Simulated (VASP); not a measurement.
# TiC: single point with r2SCAN

The system is TiC.

```xyz
2
Lattice="0.0000 2.1593 2.1593 2.1593 0.0000 2.1593 2.1593 2.1593 0.0000" Properties=species:S:1:pos:R:3 pbc="T T T"
Ti    0.0000    0.0000    0.0000
C     2.1593    2.1593    2.1593
```

* Program: VASP 6.6.1
* Task: single point
* Functional: r2SCAN
* Potentials or basis: VASP PAW PBE potentials, release 64 (Ti_sv, C)
* Cutoff: 660 eV
* k mesh: 12 × 12 × 12
* Occupations: methfessel-paxton, width 0.025 eV
* Spin: no spin polarisation
* Dipole correction: no
* Further INCAR settings: ALGO = Normal; EDIFF = 1e-06; NBANDS = 15

```yaml
Pressure: 2.5 GPa
Band_gap_on_the_k_mesh: zero (bands 8 and 9 overlap by 1.32 eV)
```

Levels at points of the mesh, in eV from the Fermi level:
| k point | band 4 | band 5 | band 6 | band 7 | band 8 | band 9 | band 10 | band 11 | band 12 | band 13 |
| --- | --- | --- | --- | --- | --- | --- | --- | --- | --- | --- |
| (0.00, 0.00, 0.00) | -34.04 | -13.36 | 0.75 | 0.75 | 0.75 | 1.56 | 1.56 | 1.56 | 1.62 | 1.62 |
| (0.50, 0.00, 0.00) | -34.09 | -9.81 | -6.25 | -3.28 | -3.28 | 3.06 | 3.06 | 4.31 | 8.49 | 8.49 |
| (0.50, 0.50, 0.00) | -34.22 | -11.09 | -3.81 | -1.66 | -0.25 | -0.25 | 2.65 | 3.70 | 3.70 | 5.92 |

Run time: 2.5 min on 1 thread of Intel Xeon 8481C (shared host), peak memory 0.19 GiB.

Caveat: the PAW data sets were made with another functional, which shifts forces and pressure a little.
